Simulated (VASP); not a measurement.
# CdS in VASP: settings compared, part 2 of 2

VASP 6.6.1. Earlier steps stand in the parts before.

**3. Single point, PBEsol**

This run uses another cell than the first one.

The input, INCAR:

```
PREC = Accurate
ENCUT = 400
EDIFF = 1E-6
ISMEAR = -1
SIGMA = 0.02
LREAL = False
LASPH = True
NELM = 120
ALGO = Normal
ISIF = 2
LWAVE = False
LCHARG = False
LDIPOL = True
IDIPOL = 3
DIPOL = 0.5 0.5 0.333
GGA = PS
NBANDS = 16
GGA_COMPAT = False
NELMDL = -8
```

The input, KPOINTS:

```
Automatic mesh
0
Gamma
  6 6 1
```

The input, POSCAR:

```
CdS
1.0
    4.1857129560      0.0000000000      0.0000000000
   -2.0928564780      3.6249337528      0.0000000000
    0.0000000000      0.0000000000     24.6000000000
Cd S
1 1
Direct
    0.3333333333      0.6666666667      0.3332953720
    0.6666666667      0.3333333333      0.3333712947
```

Potentials or basis: VASP PAW PBE potentials, release 64 (Cd, S).

On the command line:

```bash
$ cat potpaw_PBE.64/Cd/POTCAR potpaw_PBE.64/S/POTCAR > POTCAR
$ mpirun -np 1 vasp_std > vasp.out
```

OUTCAR:

```text
PREC = Accurate
   ENCUT = 400
   EDIFF = 1E-6
   ISMEAR = -1
   LREAL = False
   LASPH = True
   NELM = 120
   ISIF = 2
   GGA = PS
   NELMDL = -8

 ion  position               nearest neighbor table
   1  0.333  0.667  0.333-   2 2.42   2 2.42   2 2.42
   2  0.667  0.333  0.333-   1 2.42   1 2.42   1 2.42

  LATTYP: Found a hexagonal cell.
 ALAT       =     4.1857129560
 C/A-ratio  =     5.8771349728

  Lattice vectors:

 A1 = (   4.1857129560,   0.0000000000,   0.0000000000)
 A2 = (  -2.0928564780,   3.6249337528,   0.0000000000)
 A3 = (   0.0000000000,   0.0000000000,  24.6000000000)

Analysis of symmetry for initial positions (statically):
=====================================================================
 Subroutine PRICEL returns:
 Original cell was already a primitive cell.

 Routine SETGRP: Setting up the symmetry group for a
 hexagonal supercell.

 Subroutine GETGRP returns: Found  6 space group operations
 (whereof  6 operations were pure point group operations)
 out of a pool of 24 trial point group operations.

The static configuration has the point symmetry C_3v.

Analysis of symmetry for dynamics (positions and initial velocities):
[... 151 lines left out ...]

 k-point     1 :       0.0000    0.0000    0.0000
  band No.  band energies     occupation
      1     -16.7580      2.00000
      2     -12.6991      2.00000
      3     -12.6991      2.00000
      4     -12.0732      2.00000
      5     -12.0732      2.00000
      6     -11.8242      2.00000
[... 110 lines left out ...]
      3     -12.3207      2.00000
      4     -12.1957      2.00000
      5     -12.1218      2.00000
      6     -11.4550      2.00000
[... 8 lines left out ...]
     15       4.3671      0.00000
     16       4.3954      0.00000

------------------------ aborting loop because EDIFF is reached ----------------------------------------

 vacuum level on the upper side and lower side of the slab       (xc-potential included)        -0.004        -0.010

  FORCE on cell =-STRESS in cart. coord.  units (eV):
  Direction    XX          YY          ZZ          XY          YZ          ZX
  --------------------------------------------------------------------------------------
  -------------------------------------------------------------------------------------
  Total        0.1102226      0.1102226     -0.1272424      0.0000000      0.0000000     -0.0000000
  in kB        0.4731256      0.4731256     -0.5461827      0.0000000      0.0000000     -0.0000000
  external PRESSURE =       0.1333562 kB  Pullay stress =       0.0000000 kB

 VOLUME and BASIS-vectors are now :
 -----------------------------------------------------------------------------
  energy-cutoff  :      400.00
  volume of cell :      373.25
      direct lattice vectors                 reciprocal lattice vectors
     4.185712956  0.000000000  0.000000000     0.238907926  0.137933555  0.000000000
    -2.092856478  3.624933753  0.000000000     0.000000000  0.275867110  0.000000000
     0.000000000  0.000000000 24.600000000     0.000000000  0.000000000  0.040650407

 POSITION                                       TOTAL-FORCE (eV/Angst)
 -----------------------------------------------------------------------------------
     -0.00000      2.41662      8.19907         0.000000      0.000000      0.000170
      2.09286      1.20831      8.20093         0.000000     -0.000000     -0.000170
 -----------------------------------------------------------------------------------
    total drift:                                0.000000     -0.000000     -0.000148

  FREE ENERGIE OF THE ION-ELECTRON SYSTEM (eV)
  ---------------------------------------------------
  free  energy   TOTEN  =        -6.1846316060 eV

  energy  without entropy=       -6.1846316060  energy(sigma->0) =       -6.18463161

 vacuum level on the upper side and lower side of the slab         0.889         0.884
```

stdout:

```text
POSCAR found type information on POSCAR CdS
 POSCAR found :  2 types and       2 ions
 scaLAPACK will be used
 -----------------------------------------------------------------------------
|                                                                             |
|                                                                             |
|     You enforced a specific xc type in the INCAR file but a different       |
|     I HOPE YOU KNOW WHAT YOU ARE DOING!                                     |
|                                                                             |
 -----------------------------------------------------------------------------

 LDA part: xc-table for (Slater+PW92), standard interpolation
 POSCAR, INCAR and KPOINTS ok, starting setup
 FFT: planning ... GRIDC
 FFT: planning ... GRID_SOFT
 FFT: planning ... GRID
 WAVECAR not read
 entering main loop
```

Run time: 59 s. Hardware: 1 thread of Intel Xeon 8481C, shared host; peak memory 0.34 GiB.

What came out:

| Item | Value |
| --- | --- |
| Free energy | -6.1846 eV |
| Band gap on the k mesh | 1.67 eV |

Caveat: the PAW data sets were made with another functional, which shifts forces and pressure a little.

**4. Single point, r2SCAN**

This run uses another cell than the first one.

The input, POSCAR:

```
CdS
1.0
    4.2229049764      0.0000000000      0.0000000000
   -2.1114524882      3.6571429873      0.0000000000
    0.0000000000      0.0000000000     24.6000000000
Cd S
1 1
Direct
    0.3333333333      0.6666666667      0.3333015804
    0.6666666667      0.3333333333      0.3333650863
```

The input, INCAR.step1:

```
SYSTEM = CdS
ALGO = Normal
DIPOL = 0.5 0.5 0.333
EDIFF = 1E-5
ENCUT = 440
GGA = PE
GGA_COMPAT = .FALSE.
IDIPOL = 3
ISMEAR = 0
LASPH = .TRUE.
LCHARG = .FALSE.
LDIPOL = .TRUE.
LREAL = .FALSE.
LWAVE = .TRUE.
NBANDS = 16
NELM = 120
NELMDL = -8
PREC = Accurate
SIGMA = 0.01
```

The input, INCAR.step2:

```
SYSTEM = CdS
ALGO = Normal
DIPOL = 0.5 0.5 0.333
EDIFF = 1E-6
ENCUT = 440
GGA_COMPAT = .FALSE.
IDIPOL = 3
ISIF = 2
ISMEAR = 0
ISTART = 1
LASPH = .TRUE.
LCHARG = .FALSE.
LDIPOL = .TRUE.
LMIXTAU = .TRUE.
LREAL = .FALSE.
LWAVE = .FALSE.
METAGGA = R2SCAN
NBANDS = 16
NELM = 120
PREC = Accurate
SIGMA = 0.01
```

The input, KPOINTS:

```
k-points
0
G
  12 12 1
  0 0 0
```

On the command line:

```bash
$ cat potpaw_PBE.64/Cd/POTCAR potpaw_PBE.64/S/POTCAR > POTCAR
$ cp INCAR.step1 INCAR
$ mpirun -np 1 vasp_std > vasp.out
$ cp INCAR.step2 INCAR
$ mpirun -np 1 vasp_std > vasp.out
```

It took 6.9 min on 1 thread of Intel Xeon 8481C, shared host; peak memory 0.45 GiB.

Results (log left out):

```yaml
Free_energy: -29.0245 eV
Band_gap_on_the_k_mesh: 2.15 eV
```

Levels at points of the mesh, in eV from the valence-band top:
```
           k point  band 7  band 8  band 9  band 10  band 11  band 12
(0.00, 0.00, 0.00)   -1.35    0.00    0.00     2.15     5.64     5.80
(0.50, 0.00, 0.00)   -3.72   -1.41   -0.34     4.26     5.03     7.69
```

Caveat: the PAW data sets were made with another functional, which shifts forces and pressure a little.

**5. Summary**

```csv
level,cell,k mesh,cutoff (eV),smearing,gap on the mesh (eV)
PBE,"a = 4.249, b = 4.249, c = 24.600 Å, angles 90.0, 90.0, 120.0°, 2 atoms, atomic positions A",12 × 12 × 1,400,fermi-dirac 0.02 eV,1.64
PBEsol,"a = 4.186, b = 4.186, c = 24.600 Å, angles 90.0, 90.0, 120.0°, 2 atoms, atomic positions B",6 × 6 × 1,400,fermi-dirac 0.02 eV,1.67
r2SCAN,"a = 4.223, b = 4.223, c = 24.600 Å, angles 90.0, 90.0, 120.0°, 2 atoms, atomic positions B",12 × 12 × 1,440,gaussian 0.01 eV,2.15
```

Alike in all rows: task single point; potentials or basis VASP PAW PBE potentials, release 64 (Cd, S); no spin polarisation.

Caveats: the PAW data sets were made with another functional, which shifts forces and pressure a little (at least some runs).

Total energies depend on the potentials used, so only differences within one code and one set of settings carry meaning.
